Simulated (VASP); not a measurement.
Input of a VASP 6.6.1 run:

INCAR

```
SYSTEM = FrCl
PREC = Accurate
ENCUT = 500
EDIFF = 1E-6
ISMEAR = 0
SIGMA = 0.05
LREAL = .False.
LASPH = .True.
NELM = 120
ALGO = Normal
ISIF = 2
LWAVE = .False.
LCHARG = .False.
GGA = PE
NBANDS = 42
GGA_COMPAT = .False.
```

File KPOINTS:

```
Automatic mesh
0
Gamma
  6 6 6
  0 0 0
```

The input POSCAR:

```
FrCl
1.0
    0.0000000000      7.9855973530      7.9855973530
    7.9855973530      0.0000000000      7.9855973530
    3.9927986765      3.9927986765      0.0000000000
Fr Cl
4 4
Direct
    0.0000000000      0.0000000000      0.0000000000
    0.0000000000      0.5000000000      0.0000000000
    0.5000000000      0.0000000000      0.0000000000
    0.5000000000      0.5000000000      0.0000000000
    0.1250000000      0.1250000000      0.2500000000
    0.1250000000      0.6250000000      0.2500000000
    0.6250000000      0.1250000000      0.2500000000
    0.6250000000      0.6250000000      0.2500000000
```

Potentials or basis: VASP PAW PBE potentials, release 64 (Fr_sv, Cl).

The run is started by

```bash
$ cat potpaw_PBE.64/Fr_sv/POTCAR potpaw_PBE.64/Cl/POTCAR > POTCAR
$ mpirun -np 1 vasp_std > vasp.out
```

**Question.** Estimate the band gap on the k mesh.

**Answer.** 3.94 eV.

**Question.** What does it give for the pressure?

**Answer.** 0.0 GPa.

Caveat: spin-orbit coupling is left out, which moves the levels of the heavy elements. A k mesh can miss the band edges.

Cost: the PBE single point behind this (8 atoms in its input) took 29 min of wall time on one MPI rank of Intel Xeon 8259CL. The host was shared, so the time is rough.
